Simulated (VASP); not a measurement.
# Hf8HO16 (a cell with a defect) in VASP: single point with PBE

Aim: the single point of Hf8HO16 (a cell with a defect) with PBE.

Everything below comes from runs of VASP 6.6.1. Logs are shortened: lines on timing, memory, paths and dates and some standing lists are left out, and cuts for length are marked.

### Step 1. The cell of the first run

The cell holds a defect, 25 atoms: a = 7.471 Å, b = 6.784 Å, c = 7.336 Å, α = 63.75°, β = 65.72°, γ = 61.72°.

### Step 2. Single point, PBE

INCAR

```
SYSTEM = Hf8HO16
PREC = Accurate
ENCUT = 520
EDIFF = 1E-6
ISMEAR = 0
SIGMA = 0.01
LREAL = .FALSE.
LASPH = .TRUE.
NELM = 120
ALGO = Normal
ISIF = 2
LWAVE = .FALSE.
LCHARG = .FALSE.
GGA = PE
NBANDS = 106
NELECT = 176.0
GGA_COMPAT = .FALSE.
```

KPOINTS

```
Automatic mesh
0
Gamma
  1 1 1
  0.25 0.25 0.25
```

POSCAR

```
Hf8HO16
1.0
   -0.8929106200      5.2124939700      5.2775973700
    4.2687115600      0.0000000000      5.2725637600
    5.1616221700      5.2124939700     -0.0050336000
Hf O H
8 16 1
Direct
    0.4347905360      0.2647651379      0.0217652039
    0.9399812426      0.7624046311      0.5157418092
   -0.0006889928      0.7829060130      0.9509067563
    0.5020476156      0.2701873550      0.4583867530
    0.0465698230      0.2369696319      0.4948093673
    0.5474276840      0.7431543502      0.9827865486
    0.4667461589      0.7303539358      0.5801282326
    0.9812354506      0.2191576418      0.0608328985
    0.1271739694      0.8432469199      0.6122114922
    0.6180370421      0.3521314349      0.1190202753
    0.0943785663      0.4190158127      0.1426888075
    0.5940320563      0.9152804297      0.6477460600
    0.3523137817      0.6607979085      0.9044296572
    0.8524525965      0.1610843572      0.4029340551
    0.3840975195      0.0825987788      0.3766722150
    0.8823541602      0.5850550292      0.8719967321
    0.2942306316      0.0235066150      0.0616407375
    0.7907210394      0.5343626074      0.5468556708
    0.0449854558      0.1211213992      0.8065024389
    0.5659537565      0.6191786369      0.3074493983
    0.1944597578      0.4766481967      0.4557518232
    0.6883171862      0.9750562689      0.9588311478
    0.4415402559      0.3835821283      0.7049204163
    0.9369371923      0.8855214966      0.2043689318
    0.7134321978      0.5476343787      0.3150619295
```

Potentials or basis: VASP PAW PBE potentials, release 64 (Hf_pv, O, H).

Launch:

```bash
cat potpaw_PBE.64/Hf_pv/POTCAR potpaw_PBE.64/O/POTCAR potpaw_PBE.64/H/POTCAR > POTCAR
mpirun -np 1 vasp_std > vasp.out
```

OUTCAR:

```text
SYSTEM = Hf8HO16
   PREC = Accurate
   ENCUT = 520
   EDIFF = 1E-6
   ISMEAR = 0
   LREAL = .FALSE.
   LASPH = .TRUE.
   NELM = 120
   ISIF = 2
   GGA = PE
   NELECT = 176.0

 ion  position               nearest neighbor table
   1  0.435  0.265  0.022-  22 2.05  23 2.08  10 2.16  11 2.19  17 2.20  13 2.27  15 2.29   6 3.34
                             7 3.40   8 3.43   4 3.46   3 3.49   5 3.49   6 3.59
   2  0.940  0.762  0.516-  21 2.03  24 2.06   9 2.15  18 2.19  12 2.23  14 2.28  16 2.29   5 3.33
                             8 3.43   4 3.45   3 3.47   7 3.47   6 3.47   5 3.59
   3  0.999  0.783  0.951-  22 2.05  24 2.07  11 2.16   9 2.18  19 2.19  16 2.26  13 2.28   8 3.33
                             7 3.40   6 3.42   5 3.43   2 3.47   1 3.49   8 3.60
   4  0.502  0.270  0.458-  21 2.05  23 2.07  12 2.11  10 2.17  15 2.22  14 2.26  20 2.32   5 3.41
                             2 3.45   1 3.46   7 3.48   7 3.48   8 3.55   6 3.57
   5  0.047  0.237  0.495-  19 2.06  18 2.07  14 2.15  15 2.17  21 2.23   9 2.26  11 2.27   2 3.33
                             7 3.40   4 3.41   3 3.43   8 3.47   1 3.49   2 3.59
   6  0.547  0.743  0.983-  17 2.05  13 2.12  16 2.15  12 2.16  22 2.19  20 2.19  10 2.25   7 3.29
                             1 3.34   3 3.42   2 3.47   8 3.50   4 3.57   1 3.59
   7  0.467  0.730  0.580-  13 2.08  18 2.11  15 2.13  20 2.17  23 2.19  12 2.19   9 2.21   6 3.29
                             5 3.40   1 3.40   3 3.40   2 3.47   4 3.48   4 3.48
   8  0.981  0.219  0.061-  19 2.05  17 2.07  24 2.16  16 2.17  14 2.21  11 2.27  10 2.33   3 3.33
                             2 3.43   1 3.43   5 3.47   6 3.50   4 3.55   3 3.60
   9  0.127  0.843  0.612-   2 2.15   3 2.18   7 2.21   5 2.26
  10  0.618  0.352  0.119-   1 2.16   4 2.17   6 2.25   8 2.33
  11  0.094  0.419  0.143-   3 2.16   1 2.19   8 2.27   5 2.27
  12  0.594  0.915  0.648-   4 2.11   6 2.16   7 2.19   2 2.23
  13  0.352  0.661  0.904-   7 2.08   6 2.12   1 2.27   3 2.28
  14  0.852  0.161  0.403-   5 2.15   8 2.21   4 2.26   2 2.28
  15  0.384  0.083  0.377-   7 2.13   5 2.17   4 2.22   1 2.29
  16  0.882  0.585  0.872-   6 2.15   8 2.17   3 2.26   2 2.29
  17  0.294  0.024  0.062-   6 2.05   8 2.07   1 2.20
  18  0.791  0.534  0.547-   5 2.07   7 2.11   2 2.19
  19  0.045  0.121  0.807-   8 2.05   5 2.06   3 2.19
  20  0.566  0.619  0.307-  25 0.99   7 2.17   6 2.19   4 2.32
  21  0.194  0.477  0.456-   2 2.03   4 2.05   5 2.23
  22  0.688  0.975  0.959-   3 2.05   1 2.05   6 2.19
  23  0.442  0.384  0.705-   4 2.07   1 2.08   7 2.19
  24  0.937  0.886  0.204-   2 2.06   3 2.07   8 2.16
  25  0.713  0.548  0.315-  20 0.99

  LATTYP: Found a base centered monoclinic cell.
 ALAT       =    10.3232492588
 B/A-ratio  =     1.0098552964
 C/A-ratio  =     0.6571515159
 COS(beta)  =    -0.6284796784

  Lattice vectors:

 A1 = (  -5.1616221800,   5.2124939700,   0.0050336100)
 A2 = (  -5.1616221700,  -5.2124939700,   0.0050336000)
 A3 = (   4.2687115600,   0.0000000000,   5.2725637600)

Analysis of symmetry for initial positions (statically):
[... 171 lines left out ...]
  Thomas-Fermi vector in A             =   2.519256
   LORBIT       =      0    0 simple, 1 ext, 2 COOP (PROOUT), +10 PAW based schemes
   GGA     = PE    functional components
   LHFCALC =     F    Hartree Fock is set to
   AEXX    =    0.0000 exact exchange contribution
   IVDW    =     0    specifies the selected vdW correction
   LEPSILON=     F    determine dielectric tensor
   LRPA    =     F    only Hartree local field effects (RPA)
 non-spin polarized calculation
 Gauss-broadening in eV      SIGMA  =   0.01
  energy-cutoff  :      520.00
  volume of cell :      283.94
 maximum number of plane-waves:      7636
 NGX is ok and might be reduce to    56
   NGX = 27   NGY = 25   NGZ = 27

 number of electron     176.0000005 magnetization

 Free energy of the ion-electron system (eV)
  ---------------------------------------------------
  ext. energy  EPLUGINS =         0.00000000
  ---------------------------------------------------
  free energy    TOTEN  =      -251.96142551 eV

  energy without entropy =     -251.96142551  energy(sigma->0) =     -251.96142551

 E-fermi :   2.8896     XC(G=0): -11.3044

 val. band max:        2.8239478609   @ k =  -0.0000  -0.2500  -0.0000
 cond. band min:       7.3548094879   @ k =  -0.0000  -0.2500  -0.0000
 fundamental gap:      4.5308616270
 Fermi energy:         2.8896051556

 k-point     1 :       0.2500    0.2500    0.2500
  band No.  band energies     occupation
      1     -26.7287      2.00000
      2     -26.6262      2.00000
      3     -26.6101      2.00000
      4     -26.5586      2.00000
      5     -26.5404      2.00000
      6     -26.5213      2.00000
[... 92 lines left out ...]
     99       8.7513      0.00000
    100       8.8006      0.00000

 k-point     2 :      -0.0000   -0.2500   -0.0000
  band No.  band energies     occupation
      1     -26.7421      2.00000
      2     -26.6213      2.00000
      3     -26.5980      2.00000
      4     -26.5561      2.00000
      5     -26.5358      2.00000
      6     -26.5191      2.00000
[... 92 lines left out ...]
     99       8.7335      0.00000
    100       8.9480      0.00000
 [bands above 100 left out]

------------------------ aborting loop because EDIFF is reached ----------------------------------------

  FORCE on cell =-STRESS in cart. coord.  units (eV):
  Direction    XX          YY          ZZ          XY          YZ          ZX
  --------------------------------------------------------------------------------------
  -------------------------------------------------------------------------------------
  Total      -13.6167479    -10.1136281    -18.4113852      1.6956642     -0.4771456      0.2475986
  in kB      -76.8347377    -57.0678087   -103.8892668      9.5680637     -2.6923725      1.3971159
  external PRESSURE =     -79.2639377 kB  Pullay stress =       0.0000000 kB

 VOLUME and BASIS-vectors are now :
 -----------------------------------------------------------------------------
  energy-cutoff  :      520.00
  volume of cell :      283.94
      direct lattice vectors                 reciprocal lattice vectors
    -0.892910620  5.212493970  5.277597370    -0.096792351  0.095923372  0.078363894
     4.268711560  0.000000000  5.272563760     0.096977163 -0.095923372  0.111147535
     5.161622170  5.212493970 -0.005033600     0.096792351  0.095923373 -0.078363894

 POSITION                                       TOTAL-FORCE (eV/Angst)
 -----------------------------------------------------------------------------------
      0.85432      2.37979      3.69053        -0.091910     -0.081443      0.007159
      5.07723      7.58795      8.97807        -0.012998     -0.093926      0.025155
      7.35793     10.16550      9.39710         0.012481      0.033702      0.095618
      3.07109      5.00626      4.07188        -0.016431     -0.019851      0.080735
      3.52399      2.82194      1.49272         0.035980      0.083742     -0.009087
      7.75628      7.97623      6.80248         0.041963      0.052767      0.016167
[... 17 lines left out ...]
      3.99831      5.94905      9.61272        -0.060028      0.129516      0.001323
      3.32689      5.36102      6.65106        -0.045411      0.105874      0.073954
 -----------------------------------------------------------------------------------
    total drift:                                0.000742     -0.000080      0.000019

  FREE ENERGIE OF THE ION-ELECTRON SYSTEM (eV)
  ---------------------------------------------------
  free  energy   TOTEN  =      -251.9614255066 eV

  energy  without entropy=     -251.9614255066  energy(sigma->0) =     -251.96142551
```

OSZICAR:

```text
N       E                     dE             d eps       ncg     rms          rms(c)
DAV:   1     0.121102980909E+04    0.12110E+04   -0.99794E+04   424   0.166E+03
DAV:   2    -0.204463214779E+03   -0.14155E+04   -0.13710E+04   524   0.433E+02
DAV:   3    -0.292836068978E+03   -0.88373E+02   -0.87865E+02   496   0.976E+01
DAV:   4    -0.294489489063E+03   -0.16534E+01   -0.16470E+01   496   0.142E+01
DAV:   5    -0.294528436487E+03   -0.38947E-01   -0.38898E-01   496   0.200E+00    0.141E+02
DAV:   6    -0.252616543846E+03    0.41912E+02   -0.23175E+02   448   0.433E+01    0.121E+02
DAV:   7    -0.252053999472E+03    0.56254E+00   -0.12580E+01   496   0.127E+01    0.723E+01
DAV:   8    -0.252045306418E+03    0.86931E-02   -0.13846E+00   496   0.448E+00    0.151E+01
DAV:   9    -0.251961995947E+03    0.83310E-01   -0.37506E-01   496   0.240E+00    0.552E+00
DAV:  10    -0.251961159764E+03    0.83618E-03   -0.46760E-02   472   0.742E-01    0.732E-01
DAV:  11    -0.251960825535E+03    0.33423E-03   -0.71041E-03   496   0.347E-01    0.647E-01
DAV:  12    -0.251961391278E+03   -0.56574E-03   -0.26685E-03   496   0.170E-01    0.223E-01
DAV:  13    -0.251961403179E+03   -0.11901E-04   -0.71808E-04   488   0.847E-02    0.170E-01
DAV:  14    -0.251961419635E+03   -0.16456E-04   -0.60438E-05   488   0.269E-02    0.194E-02
DAV:  15    -0.251961426123E+03   -0.64889E-05   -0.16684E-05   520   0.147E-02    0.275E-02
DAV:  16    -0.251961425507E+03    0.61682E-06   -0.24815E-06   368   0.626E-03
   1 F= -.25196143E+03 E0= -.25196143E+03  d E =-.535155E-21
```

Run time: 2.6 min. Hardware: 1 thread of Intel Xeon 8481C, shared host; peak memory 0.41 GiB.

What came out:

```yaml
Free_energy: -251.9614 eV
Largest_force: 0.234 eV/Å
```

Forces in eV/Å, atoms in the order of the input:
```
Hf  -0.092 -0.081  0.007
Hf  -0.013 -0.094  0.025
Hf   0.012  0.034  0.096
Hf  -0.016 -0.020  0.081
Hf   0.036  0.084 -0.009
Hf   0.042  0.053  0.016
Hf  -0.010 -0.024 -0.060
Hf  -0.052 -0.057 -0.101
O    0.035 -0.002 -0.035
O    0.025  0.011 -0.057
O   -0.043 -0.001 -0.021
O   -0.037  0.033 -0.065
O   -0.045  0.013  0.068
O   -0.020  0.022  0.068
O    0.086  0.017 -0.003
O    0.038 -0.002  0.043
O    0.046  0.066  0.067
O   -0.006  0.051  0.065
O    0.062 -0.123 -0.011
O    0.088 -0.200 -0.084
O   -0.005 -0.061 -0.083
O   -0.010 -0.067 -0.068
O   -0.016  0.113 -0.013
O   -0.060  0.130  0.001
H   -0.045  0.106  0.074
```

Caveat: the k points lie up to 0.55 Å⁻¹ apart; the cell carries a net charge on a neutralising background, which shifts energy and pressure; the cell is charged against a uniform background, so pressure and absolute levels hang on convention; spin-orbit coupling is left out, which moves the levels of the heavy elements.
